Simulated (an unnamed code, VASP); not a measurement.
## CdTeH2 in VASP and in the unnamed code

```
CELL_PARAMETERS angstrom
4.67955 0.00000 0.00000
-2.33977 4.05261 0.00000
0.00000 0.00000 18.52995
ATOMIC_POSITIONS crystal
Cd 0.33333 0.66667 0.24447
Te 0.66667 0.33333 0.21587
H 0.83652 0.16348 0.32056
H 0.16348 0.83652 0.32056
```

Alike in both runs: task single point; functional PBE; dispersion D3(BJ); k mesh 6 × 6 × 1; occupations gaussian, width 0.05 eV; no spin polarisation.

```csv
,VASP,unnamed code
version,VASP 6.6.1,unnamed code
potentials or method,"VASP PAW PBE potentials, release 64 (Cd, Te, H), cutoff 400 eV","scalar-relativistic, plane waves, PAW"
valence electrons in the cell,20,38
```

VASP gave:

| Quantity | Value |
| --- | --- |
| gap on the k mesh at the Fermi level (eV) | 0.07 |
| least direct gap on the mesh (eV) | 0.44 |
| rms of the force components (eV/Å) | 0.637 |

Task: Estimate the unnamed code's values.

Result: gap on the k mesh at the Fermi level (eV): 0.07; least direct gap on the mesh (eV): 0.44; rms of the force components (eV/Å): 0.644.

Atom by atom the forces differ by 0.013 eV/Å (rms over components). VASP's potentials hold 20 valence electrons a cell and the unnamed code's 38, so a difference there can come from the potentials and not from the codes.

Spin-orbit coupling is off throughout.

Run times:

|  | VASP | unnamed code |
| --- | --- | --- |
| wall time | not given | 9.9 s |
| run on | 1 core | 1 thread |
| processor | Intel Xeon 6975P-C (Granite Rapids) | Intel Xeon Platinum 8259CL (Skylake/Cascade Lake) |
| launch command | `mpirun -np 1 vasp_std > vasp.out` | `dft run input.yaml --threads 1 --pin off --max-ram 3072MiB --backend cpu --events-out ev --progress --plain --runs-dir out` |

Each time is that of a single run on a host shared with other jobs, which can slow it. A run may also have computed things that aren't shown. The unnamed code was a development build. These times show the scale of the cost.
